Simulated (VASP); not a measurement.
Crystal: In2AsN.

```xyz
4
Lattice="3.7482 0.0000 0.0000 0.0000 3.7482 0.0000 0.0000 0.0000 5.3008" Properties=species:S:1:pos:R:3 pbc="T T T"
N     0.0000    0.0000    0.0000
In    0.0000    1.8741    3.9756
In    1.8741    0.0000    1.3252
As    1.8741    1.8741    2.6504
```

```yaml
Program: VASP 6.6.1
Task: relaxation of cell and atoms
Functional: PBE
Potentials_or_basis: VASP PAW PBE potentials, release 64 (N, In_d, As)
Cutoff: 600 eV
k_mesh: 6 × 6 × 4
Occupations: fermi-dirac, width 0.02 eV
Spin: no spin polarisation
```

At the start: pressure 25.8 GPa; volume 18.62 Å³/atom.

Question: Where does the relaxation end?

Answer: Over 17 steps the energy falls by 565.0 meV/atom and the volume is 22.09 Å³/atom (+18.7 %); space group P-4m2 (No. 115, to 0.1 Å) before and after.

The path:
```
step  energy change (eV)  largest force (eV/Å)  pressure (GPa)  volume (Å³)
   1              0.0000                5.7802           25.79        74.47
   2             -1.3666                0.2506           -9.75       111.65
   3             -2.0827                1.0786           -3.34        94.24
   4             -2.0847                1.1583           -2.92        93.62
   5             -2.0846                1.2119           -2.63        93.20
   6             -2.2322                0.5618           -0.63        89.54
   7             -2.2559                0.1481            0.85        87.48
   8             -2.2598                0.0158           -0.20        88.66
   9             -2.2599                0.0105           -0.02        88.46
  10             -2.2599                0.0058           -0.06        88.48
  11             -2.2600                0.0022           -0.03        88.43
  12             -2.2600                0.0064            0.00        88.42
  13             -2.2601                0.0135            0.01        88.38
  14             -2.2601                0.0179            0.03        88.37
  15             -2.2601                0.0083           -0.01        88.41
  16             -2.2601                0.0059           -0.02        88.42
  17             -2.2601                0.0002            0.02        88.37
```

Final structure:
```xyz
4
Lattice="3.9698 0.0000 0.0000 0.0000 3.9698 0.0000 0.0000 0.0000 5.6077" Properties=species:S:1:pos:R:3 pbc="T T T"
N     0.0000    0.0000    0.0000
In    0.0000    1.9849    4.4854
In    1.9849    0.0000    1.1223
As    1.9849    1.9849    2.8039
```

Caveat: the volume moved by over 15 % at a fixed basis, so the end points are rough.

Run time: the PBE cell relaxation behind this (4 atoms in its input) took 4.2 min on one MPI rank of Intel Xeon 6975P-C (Granite Rapids). Launch command: `mpirun -np 1 vasp_std > vasp.out`. The host was shared with other jobs, which can slow a run.
